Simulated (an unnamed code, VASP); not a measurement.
**HgTe: VASP and the unnamed code over several settings**

```xyz
2
Lattice="0.0000 3.2775 3.2775 3.2775 0.0000 3.2775 3.2775 3.2775 0.0000" Properties=species:S:1:pos:R:3 pbc="T T T"
Hg    0.0000    0.0000    0.0000
Te    4.9163    4.9163    4.9163
```

Single points on this cell with VASP 6.6.1 and the unnamed code. Each row is one pair of runs. Alike in all rows: spin: off; k mesh: 4 × 4 × 4; smearing: fermi-dirac, width 0.05 eV; VASP's potentials, cutoff: VASP PAW PBE potentials, release 64 (Hg, Te), 520 eV.

| level | unnamed code's potentials, cutoff | gap on the k mesh at the Fermi level (eV), VASP | gap on the k mesh at the Fermi level (eV), the unnamed code | pressure (GPa), VASP | pressure (GPa), the unnamed code |
| --- | --- | --- | --- | --- | --- |
| r2SCAN50 | unnamed-code PAW, 500 eV | 1.95 | 2.03 | -1.9 | -1.4 |
| HSE06 | unnamed-code PAW, 420 eV | none | none | 0.5 | 0.6 |
| PBE0 | unnamed-code PAW, 420 eV | 0.62 | 0.53 | 0.4 | 0.3 |

Gap on the k mesh at the fermi level (eV): the two programs differ by at most 0.093; pressure (GPa): the two programs differ by at most 0.49.

VASP's potentials hold 18 valence electrons a cell and the unnamed code's 36, so a difference there can come from the potentials and not from the codes.

A gap of «none» marks a metal or a gap that the smearing closes.

The k mesh is coarse in some rows, so the values compare programs but aren't converged. Spin-orbit coupling is off throughout.

The unnamed code was a development build.
